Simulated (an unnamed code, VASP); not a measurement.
## ZrS2: VASP beside the unnamed code

```
S Zr
1.0
     0.00000    6.28850    0.00000
    -5.44600   -3.14425    0.00000
     0.00000    0.00000   21.50000
S Zr
6 3
Direct
  0.66667 0.66667 0.33758
  0.33347 0.99996 0.33758
  0.00012 0.33348 0.33758
  0.33335 0.33325 0.47481
  0.00004 0.66677 0.47480
  0.66687 0.00009 0.47480
  0.33342 0.66668 0.40615
  0.00011 0.00006 0.40603
  0.66673 0.33337 0.40605
```

Alike in both runs: task single point; functional PBE; k mesh 6 × 6 × 1; occupations gaussian, width 0.04 eV; no spin polarisation.

```csv
,VASP,unnamed code
version,VASP 6.6.1,unnamed code
potentials or method,"VASP PAW PBE potentials, release 64 (S, Zr_sv)","scalar-relativistic, plane waves, PAW"
plane-wave cutoff (eV),400,420
valence electrons in the cell,72,72
```

|  | VASP | unnamed code | unnamed code less VASP |
| --- | --- | --- | --- |
| gap on the k mesh at the Fermi level (eV) | 1.02 | 1.02 | +0.003 |
| least direct gap on the mesh (eV) | 1.60 | 1.59 | -0.003 |
| rms of the force components (eV/Å) | 0.017 | 0.018 | +0.0013 |

The functional is the same, so the differences come from potentials, cutoffs and numerics.

Time and hardware:

|  | VASP | unnamed code |
| --- | --- | --- |
| wall time | not given | 17 s |
| run on | 1 core | 4 threads |
| processor | Intel Xeon 8259CL | Intel Xeon Platinum 8488C (Sapphire Rapids) |
| launch command | `mpirun -np 1 vasp_std > vasp.out` | `dft run input.yaml --threads 4 --pin off --max-ram 10240MiB --backend cpu --events-out ev --progress --plain --runs-dir out` |

Each run was timed once on a shared host, so it is rough. A time includes anything else that the run computed. The unnamed code was a development build. These times show the scale of the cost.
